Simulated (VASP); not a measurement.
# Se (Im-3m) in VASP: a series of runs

Se is run at these levels: PBEsol; tasks: relaxation of cell and atoms.

Program: VASP 6.6.1. These are calculated values, not measurements. Logs are shortened: lines on timing, memory, paths and dates and some standing lists are left out, and cuts for length are marked.

### 1 The cell of the first run

The structure is cubic, space group Im-3m (No. 229). Conventional cell: a = 3.378 Å, b = 3.378 Å, c = 3.378 Å, α = 90.00°, β = 90.00°, γ = 90.00°. Se (site symmetry m-3m) has 14 Se at 2.93 to 3.38 Å within 3.9 Å.

This isn't the form of Se at room conditions, which is trigonal, of chains.

### 2 Relaxation of cell and atoms, PBEsol, target pressure 1e-06 GPa, at which the enthalpy is minimised

File INCAR:

```
PREC = Accurate
ENCUT = 500
EDIFF = 1E-7
ISMEAR = 0
SIGMA = 0.1
LREAL = False
LASPH = True
NELM = 120
ALGO = Normal
ISIF = 3
LWAVE = False
LCHARG = False
GGA = PS
IBRION = 2
NSW = 70
EDIFFG = -0.004
PSTRESS = 9.999999999999999e-06
GGA_COMPAT = False
NELMIN = 4
```

File KPOINTS:

```
regular mesh
0
Gamma
  20 20 20
```

File POSCAR:

```
Se
1.0
   -1.6892016443      1.6892016443      1.6892016443
    1.6892016443     -1.6892016443      1.6892016443
    1.6892016443      1.6892016443     -1.6892016443
Se
1
Direct
    0.0000000000      0.0000000000      0.0000000000
```

Potentials or basis: VASP PAW PBE potentials, release 64 (Se).

On the command line:

```bash
$ cat potpaw_PBE.64/Se/POTCAR > POTCAR
$ mpirun -np 1 vasp_std > vasp.out
```

OUTCAR:

```text
PREC = Accurate
   ENCUT = 500
   EDIFF = 1E-7
   ISMEAR = 0
   LREAL = False
   LASPH = True
   NELM = 120
   ISIF = 3
   GGA = PS
   IBRION = 2
   NSW = 70
   EDIFFG = -0.004
   PSTRESS = 9.999999999999999e-06
   NELMIN = 4

 ion  position               nearest neighbor table
   1  0.000  0.000  0.000-

  LATTYP: Found a body centered cubic cell.
 ALAT       =     3.3784032886

  Lattice vectors:

 A1 = (  -1.6892016443,   1.6892016443,   1.6892016443)
 A2 = (   1.6892016443,  -1.6892016443,   1.6892016443)
 A3 = (   1.6892016443,   1.6892016443,  -1.6892016443)

Analysis of symmetry for initial positions (statically):
=====================================================================
 Subroutine PRICEL returns:
 Original cell was already a primitive cell.

 Routine SETGRP: Setting up the symmetry group for a
 body centered cubic supercell.

 Subroutine GETGRP returns: Found 48 space group operations
 (whereof 48 operations were pure point group operations)
 out of a pool of 48 trial point group operations.

The static configuration has the point symmetry O_h .

Analysis of symmetry for dynamics (positions and initial velocities):
=====================================================================
 Subroutine PRICEL returns:
 Original cell was already a primitive cell.

 Routine SETGRP: Setting up the symmetry group for a
 body centered cubic supercell.

 Subroutine GETGRP returns: Found 48 space group operations
 (whereof 48 operations were pure point group operations)
 out of a pool of 48 trial point group operations.

The dynamic configuration has the point symmetry O_h .

 Subroutine INISYM returns: Found 48 space group operations
 (whereof 48 operations are pure point group operations),
 and found     1 'primitive' translations

----------------------------------------------------------------------------------------

                                     Primitive cell

  volume of cell :      19.2799

  direct lattice vectors                    reciprocal lattice vectors
    -1.689201644  1.689201644  1.689201644     0.000000000  0.295997817  0.295997817
     1.689201644 -1.689201644  1.689201644     0.295997817  0.000000000  0.295997817
     1.689201644  1.689201644 -1.689201644     0.295997817  0.295997817  0.000000000

  length of vectors
     2.925783072  2.925783072  2.925783072     0.418604128  0.418604128  0.418604128

  position of ions in fractional coordinates (direct lattice)
     0.000000000  0.000000000  0.000000000

  ion indices of the primitive-cell ions
   primitive index   ion index
                 1           1

----------------------------------------------------------------------------------------

 KPOINTS: regular mesh

Automatic generation of k-mesh.
 Grid dimensions read from file:
 generate k-points for:   20   20   20

 Generating k-lattice:

  Cartesian coordinates                     Fractional coordinates (reciprocal lattice)
     0.000000000  0.014799891  0.014799891     0.050000000  0.000000000  0.000000000
     0.014799891  0.000000000  0.014799891     0.000000000  0.050000000  0.000000000
     0.014799891  0.014799891  0.000000000     0.000000000  0.000000000  0.050000000

  Length of vectors
     0.020930206  0.020930206  0.020930206

  Shift w.r.t. Gamma in fractional coordinates (k-lattice)
     0.000000000  0.000000000  0.000000000

 Subroutine IBZKPT returns following result:
 ===========================================

 Found    256 irreducible k-points:

 Following reciprocal coordinates:
            Coordinates               Weight
  0.000000  0.000000  0.000000      1.000000
  0.050000  0.000000  0.000000     12.000000
  0.100000  0.000000  0.000000     12.000000
  0.150000  0.000000  0.000000     12.000000
  0.200000  0.000000  0.000000     12.000000
  0.250000  0.000000  0.000000     12.000000
[... 16 lines left out ...]
  0.200000  0.100000  0.000000     48.000000
  0.250000  0.100000 -0.000000     48.000000
 [... further k-points ...]
   k-points           NKPTS =    256   k-points in BZ     NKDIM =    256   number of bands    NBANDS=      7
   number of dos      NEDOS =    301   number of ions     NIONS =      1
   total plane-waves  NPLWV =  13824
   dimension x,y,z NGX =    24 NGY =   24 NGZ =   24
   dimension x,y,z NGXF=    48 NGYF=   48 NGZF=   48
   ions per type =               1
   NGX,Y,Z   is equivalent  to a cutoff of  13.64, 13.64, 13.64 a.u.
   NGXF,Y,Z  is equivalent  to a cutoff of  27.27, 27.27, 27.27 a.u.
 SYSTEM =  unknown system
   PREC   = accura    normal or accurate (medium, high low for compatibility)
   ISTART =      0    job   : 0-new  1-cont  2-samecut
   ICHARG =      2    charge: 1-file 2-atom 10-const
   ISPIN  =      1    spin polarized calculation?
   LNONCOLLINEAR =      F non collinear calculations
   LSORBIT =      F    spin-orbit coupling
   LASPH  =      T    aspherical Exc in radial PAW
   ENCUT  =  500.0 eV  36.75 Ry    6.06 a.u.   5.33  5.33  5.33*2*pi/ulx,y,z
   NELM   =    120;   NELMIN=  4; NELMDL= -5     # of ELM steps
   EDIFF  = 0.1E-06   stopping-criterion for ELM
   LREAL  =      F    real-space projection
   EDIFFG = -.4E-02   stopping-criterion for IOM
   NSW    =     70    number of steps for IOM
   IBRION =      2    ionic relax: 0-MD 1-quasi-New 2-CG
   NFREE  =      1    steps in history (QN), initial steepest desc. (CG)
   ISIF   =      3    stress and relaxation
   ISYM   =      2    0-nonsym 1-usesym 2-fastsym
   POTIM  = 0.5000    time-step for ionic-motion
   TEBEG  =    0.0;   TEEND  =   0.0 temperature during run
   PSTRESS=    0.0 pullay stress
   NELECT =       6.0000    total number of electrons
   NUPDOWN=      -1.0000    fix difference up-down
   EMIN   =  10.00;   EMAX   =-10.00  energy-range for DOS
   EFERMI =   0.00;   METHOD = LEGACY
   ISMEAR =     0;   SIGMA  =   0.10  broadening in eV -4-tet -1-fermi 0-gaus
   EFERMI_NEDOS =   21; number of points for ismear=-14 and -15
   IALGO  =     38    algorithm
   IMIX   =      4    mixing-type and parameters
     AMIX     =   0.40;   BMIX     =  1.00
     AMIX_MAG =   1.60;   BMIX_MAG =  1.00
  volume/ion in A,a.u.               =      19.28       130.11
  Fermi-wavevector in a.u.,A,eV,Ry     =   1.109406  2.096473 16.745794  1.230781
  Thomas-Fermi vector in A             =   2.245945
   LORBIT       =      0    0 simple, 1 ext, 2 COOP (PROOUT), +10 PAW based schemes
   GGA     = PS    functional components
   LHFCALC =     F    Hartree Fock is set to
   AEXX    =    0.0000 exact exchange contribution
   IVDW    =     0    specifies the selected vdW correction
   LEPSILON=     F    determine dielectric tensor
   LRPA    =     F    only Hartree local field effects (RPA)
 conjugate gradient relaxation of ions
 non-spin polarized calculation
 Gauss-broadening in eV      SIGMA  =   0.10
  energy-cutoff  :      500.00
  volume of cell :       19.28
 maximum number of plane-waves:       500
 NGX is ok and might be reduce to    24

--------------------------------------- Ionic step        1  -------------------------------------------

 number of electron       6.0000001 magnetization

 Free energy of the ion-electron system (eV)
  ---------------------------------------------------
  ext. energy  EPLUGINS =         0.00000000
  ---------------------------------------------------
  free energy    TOTEN  =        -3.39720998 eV

  energy without entropy =       -3.39448136  energy(sigma->0) =       -3.39584567

------------------------ aborting loop because EDIFF is reached ----------------------------------------

  FORCE on cell =-STRESS in cart. coord.  units (eV):
  Direction    XX          YY          ZZ          XY          YZ          ZX
  --------------------------------------------------------------------------------------
  -------------------------------------------------------------------------------------
  Total        0.0118764      0.0118764      0.0118764      0.0000000     -0.0000000     -0.0000000
  in kB        0.9869404      0.9869404      0.9869404      0.0000000     -0.0000000     -0.0000000
  external PRESSURE =       0.9869304 kB  Pullay stress =       0.0000100 kB

 VOLUME and BASIS-vectors are now :
 -----------------------------------------------------------------------------
  energy-cutoff  :      500.00
  volume of cell :       19.28
      direct lattice vectors                 reciprocal lattice vectors
    -1.689201644  1.689201644  1.689201644     0.000000000  0.295997817  0.295997817
     1.689201644 -1.689201644  1.689201644     0.295997817  0.000000000  0.295997817
     1.689201644  1.689201644 -1.689201644     0.295997817  0.295997817  0.000000000
[... 44 lines left out ...]
  FREE ENERGIE OF THE ION-ELECTRON SYSTEM (eV)
  ---------------------------------------------------
  free  energy   TOTEN  =        -3.3972141936 eV

  energy  without entropy=       -3.3944821442  energy(sigma->0) =       -3.39584817

  enthalpy is  TOTEN    =        -3.3972140731 eV   P V=        0.0000001205

--------------------------------------- Ionic step        3  -------------------------------------------

 number of electron       6.0000001 magnetization

 Free energy of the ion-electron system (eV)
  ---------------------------------------------------
  ext. energy  EPLUGINS =         0.00000000
  ---------------------------------------------------
  free energy    TOTEN  =        -3.39721631 eV

  energy without entropy =       -3.39448564  energy(sigma->0) =       -3.39585098

 E-fermi :   6.0215     XC(G=0): -10.9594

 val. band max:        6.0215070381   @ k =   0.4000   0.0500   0.0000
 cond. band min:       6.0338246565   @ k =  -0.4500  -0.4500   0.2000
 fundamental gap:      0.0123176184
 Fermi energy:         6.0215140032

 k-point     1 :       0.0000    0.0000    0.0000
  band No.  band energies     occupation
      1     -10.5700      2.00000
      2       9.2920      0.00000
      3       9.2920      0.00000
      4       9.2920      0.00000
      5      17.7668      0.00000
      6      18.5555      0.00000
      7      18.5555      0.00000

 k-point     2 :       0.0500    0.0000    0.0000
  band No.  band energies     occupation
      1     -10.5140      2.00000
      2       8.9235      0.00000
      3       9.1668      0.00000
      4       9.2693      0.00000
      5      17.9517      0.00000
      6      18.2983      0.00000
      7      18.5258      0.00000
[... 201 lines left out ...]
 k-point    23 :       0.2000    0.1000    0.0000
  band No.  band energies     occupation
      1      -9.0605      2.00000
      2       3.7052      2.00000
      3       6.8074      0.00000
      4       8.3410      0.00000
      5      15.3278      0.00000
      6      16.2730      0.00000
      7      19.5986      0.00000

 k-point    24 :       0.2500    0.1000   -0.0000
  band No.  band energies     occupation
      1      -8.5144      2.00000
      2       2.4146      2.00000
      3       6.2561      0.00091
      4       8.1457      0.00000
      5      14.7459      0.00000
      6      15.9800      0.00000
      7      19.8538      0.00000

 [... further k-points ...]
[... 5 lines left out ...]
  --------------------------------------------------------------------------------------
  -------------------------------------------------------------------------------------
  Total        0.0002190      0.0002190      0.0002190     -0.0000000     -0.0000000      0.0000000
  in kB        0.0181782      0.0181782      0.0181782     -0.0000000     -0.0000000      0.0000000
  external PRESSURE =       0.0181682 kB  Pullay stress =       0.0000100 kB

 VOLUME and BASIS-vectors are now :
 -----------------------------------------------------------------------------
  energy-cutoff  :      500.00
  volume of cell :       19.30
      direct lattice vectors                 reciprocal lattice vectors
    -1.689807325  1.689807325  1.689807325     0.000000000  0.295891722  0.295891722
     1.689807325 -1.689807325  1.689807325     0.295891722  0.000000000  0.295891722
     1.689807325  1.689807325 -1.689807325     0.295891722  0.295891722  0.000000000

 POSITION                                       TOTAL-FORCE (eV/Angst)
 -----------------------------------------------------------------------------------
      0.00000     -0.00000      0.00000         0.000000     -0.000000      0.000000
 -----------------------------------------------------------------------------------
    total drift:                               -0.000000     -0.000000      0.000000

  FREE ENERGIE OF THE ION-ELECTRON SYSTEM (eV)
  ---------------------------------------------------
  free  energy   TOTEN  =        -3.3972163136 eV

  energy  without entropy=       -3.3944856409  energy(sigma->0) =       -3.39585098

  enthalpy is  TOTEN    =        -3.3972161932 eV   P V=        0.0000001205

 reached required accuracy - stopping structural energy minimisation
```

Run time: 52 s. Hardware: 1 thread of Intel Xeon (Emerald Rapids), shared host; peak memory 0.16 GiB.

What came out:

```
Free energy                                                : -3.3972 eV
Relaxed volume                                             : 19.30 Å³/atom
Relaxed cell                                               : a = 2.927 Å, b = 2.927 Å, c = 2.927 Å, α = 109.47°, β = 109.47°, γ = 109.47°
Space group after relaxing (to 0.1 Å)                      : Im-3m (No. 229)
Energy change on relaxing (the run minimises the enthalpy) : -0.0 meV/atom
Ionic steps                                                : 3
Pressure after relaxing                                    : 0.0 GPa
Band gap on the k mesh                                     : zero (bands 3 and 4 overlap by 7.30 eV)
```

Final structure:
```xyz
1
Lattice="-1.6898 1.6898 1.6898 1.6898 -1.6898 1.6898 1.6898 1.6898 -1.6898" Properties=species:S:1:pos:R:3 pbc="T T T"
Se    0.0000    0.0000    0.0000
```

Levels at points of the mesh, in eV from the Fermi level:
```csv
k point,band 1,band 2,band 3,band 4,band 5,band 6,band 7
"(0.00, 0.00, 0.00)",-16.59,3.27,3.27,3.27,11.75,12.53,12.53
"(0.50, 0.00, 0.00)",-12.83,-7.08,0.09,2.30,6.90,8.26,17.60
"(0.50, 0.50, 0.50)",-10.20,-3.41,-3.41,-3.41,3.78,3.78,23.19
```

Caveat: the cell is relaxed towards a set pressure, so the run minimises the enthalpy, not the energy; the PAW data sets were made with another functional, which shifts forces and pressure a little.

(Part 1 of 2 ends here.)
